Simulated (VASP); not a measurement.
A run of VASP 6.6.1 is set up as follows.

File INCAR:

```
SYSTEM = PbF2
PREC     = Accurate       ! precision mode
ENCUT    = 600            ! plane-wave cutoff, eV
EDIFF    = 1E-8           ! SCF threshold, eV
ISMEAR   = 0              ! smearing method
SIGMA    = 0.01           ! smearing width, eV
LREAL    = .FALSE.        ! projectors in reciprocal space
LASPH    = .TRUE.         ! aspherical terms in the spheres
NELM     = 120            ! most SCF steps
ALGO     = Normal         ! electronic algorithm
ISIF     = 2              ! what is computed and relaxed
LWAVE    = .FALSE.        ! write WAVECAR
LCHARG   = .FALSE.        ! write CHGCAR
GGA      = CA             ! functional
NBANDS   = 21             ! bands
IBRION   = 8              ! ionic algorithm
NSW      = 1              ! ionic steps
LEPSILON = .TRUE.         ! dielectric tensor by DFPT
GGA_COMPAT= .FALSE.
```

The input KPOINTS:

```
regular mesh
0
G
  6 6 6
  0 0 0
```

Contents of POSCAR:

```
PbF2
1.0
    0.0000000000      2.9057103635      2.9057103635
    2.9057103635      0.0000000000      2.9057103635
    2.9057103635      2.9057103635      0.0000000000
Pb F
1 2
Direct
    0.0000000000      0.0000000000      0.0000000000
    0.7500000000      0.7500000000      0.7500000000
    0.2500000000      0.2500000000      0.2500000000
```

Potentials or basis: VASP PAW LDA potentials, release 64 (Pb_d, F).

Command:

```console
$ cat potpaw_LDA.64/Pb_d/POTCAR potpaw_LDA.64/F/POTCAR > POTCAR
$ mpirun -np 1 vasp_std > vasp.out
```

Q: What does it give for the electronic dielectric tensor (diagonal)?

A: 3.46.

Q: What does it give for the Born charges (mean of the diagonal)?

A: Pb +3.25; F -1.62 e.

Q: Predict the highest phonon frequency at Γ, LO-TO splitting left out.

A: 262 cm⁻¹.

Phonon frequencies in cm⁻¹ (negative: imaginary):
```csv
q point,frequencies
"(0.000, 0.000, 0.000)",0 0 0 130 130 130 262 262 262
```

Timing: the LDA phonon run behind this took 8.1 min on one MPI rank of Intel Xeon 8481C. The host was shared with other jobs, which can slow a run.
